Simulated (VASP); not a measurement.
Set up this calculation in VASP 6.6.1, as the native input.

```
Task                   : single point
Functional             : LDA
Potentials or basis    : VASP PAW LDA potentials, release 64 (I, Ag)
Cutoff                 : 500 eV
k mesh                 : 7 × 7 × 7
Occupations            : fermi-dirac, width 0.05 eV
Spin                   : no spin polarisation
Dipole correction      : no
Further INCAR settings : ALGO = Normal; EDIFF = 1e-06; NBANDS = 16
```

The structure of AgI lies in POSCAR:

```
AgI
1.0
    0.0000000000      3.1704304409      3.1704304409
    3.1704304409      0.0000000000      3.1704304409
    3.1704304409      3.1704304409      0.0000000000
I Ag
1 1
Direct
    0.7500000000      0.7500000000      0.7500000000
    0.0000000000      0.0000000000      0.0000000000
```

One way to write it, as run:

INCAR

```
SYSTEM = AgI
PREC = Accurate
ENCUT = 500
EDIFF = 1E-6
ISMEAR = -1
SIGMA = 0.05
LREAL = .FALSE.
LASPH = .TRUE.
NELM = 120
ALGO = Normal
ISIF = 2
LWAVE = .FALSE.
LCHARG = .FALSE.
GGA = CA
NBANDS = 16
GGA_COMPAT = .FALSE.
```

KPOINTS

```
Automatic mesh
0
G
  7 7 7
  0 0 0
```

Potentials or basis: VASP PAW LDA potentials, release 64 (I, Ag).

Run with:

```sh
$ cat potpaw_LDA.64/I/POTCAR potpaw_LDA.64/Ag/POTCAR > POTCAR
$ mpirun -np 1 vasp_std > vasp.out
```

Results of the run:

| Property | Result |
| --- | --- |
| Pressure | 0.2 GPa |
| Band gap on the k mesh | 1.09 eV, direct |

Caveat: spin-orbit coupling is left out, which moves the levels of the heavy elements.

Wall time 21 s on 1 thread of Intel(R) Xeon(R) Platinum 8375C CPU @ 2.90GHz (Ice Lake), on a shared host, peak memory 0.18 GiB.
